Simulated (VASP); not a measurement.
GaSi2Ir3:

```
Ir Ga Si
1.0
     2.85121    4.93843    0.00000
    -2.85121    4.93843    0.00000
     0.00000    0.00000    3.37854
Ir Ga Si
3 1 2
Cartesian
  0.0000 4.9384 1.6893
  1.4256 2.4692 1.6893
  -1.4256 2.4692 1.6893
  0.0000 0.0000 0.0000
  -0.0003 3.2925 0.0000
  -0.0003 6.5844 0.0000
```

* Program: VASP 6.6.1
* Task: relaxation of cell and atoms
* Functional: PBEsol
* Potentials or basis: VASP PAW PBE potentials, release 64 (Ir, Ga_d, Si)
* Cutoff: 600 eV
* k mesh: 6 × 6 × 8
* Occupations: fermi-dirac, width 0.1 eV
* Spin: no spin polarisation

At the start: pressure 4.7 GPa; volume 15.86 Å³/atom.

Question: How do energy, volume and symmetry change on relaxing?

Answer: Over 9 steps the energy falls by 85.3 meV/atom and the volume is 15.80 Å³/atom (-0.4 %); space group P6/mmm (No. 191, to 0.1 Å) before and after.

The path:
| step | energy change (eV) | largest force (eV/Å) | pressure (GPa) | volume (Å³) |
| --- | --- | --- | --- | --- |
| 1 | 0.0000 | 0.0029 | 4.65 | 95.14 |
| 2 | -0.2109 | 0.0003 | -9.97 | 101.43 |
| 3 | -0.2405 | 0.0008 | -6.48 | 99.69 |
| 4 | -0.4949 | 0.0007 | -3.04 | 96.39 |
| 5 | -0.5037 | 0.0009 | -2.23 | 95.82 |
| 6 | -0.5040 | 0.0009 | -2.12 | 95.74 |
| 7 | -0.5044 | 0.0005 | 1.95 | 93.98 |
| 8 | -0.5118 | 0.0007 | -0.09 | 94.84 |
| 9 | -0.5119 | 0.0004 | -0.03 | 94.80 |

Final structure:
```yaml
crystal:
  lattice:
    - [2.72393, 4.71806, 0.00000]
    - [-2.72393, 4.71806, 0.00000]
    - [0.00000, 0.00000, 3.68832]
  atoms:
    - { symbol: Ir, position: [0.50001, 0.49999, 0.50000] }
    - { symbol: Ir, position: [0.49999, 0.00002, 0.50000] }
    - { symbol: Ir, position: [0.99998, 0.50001, 0.50000] }
    - { symbol: Ga, position: [0.99999, 0.00001, 0.00000] }
    - { symbol: Si, position: [0.33330, 0.33336, 0.00000] }
    - { symbol: Si, position: [0.66664, 0.66670, 0.00000] }
```

Caveat: the PAW data sets were made with another functional, which shifts forces and pressure a little.

The PBEsol cell relaxation behind this (6 atoms in its input) took 18 min of wall time on one MPI rank of Intel Xeon 8259CL. The command was `mpirun -np 1 vasp_std > vasp.out`. The host was shared with other jobs, which can slow a run.
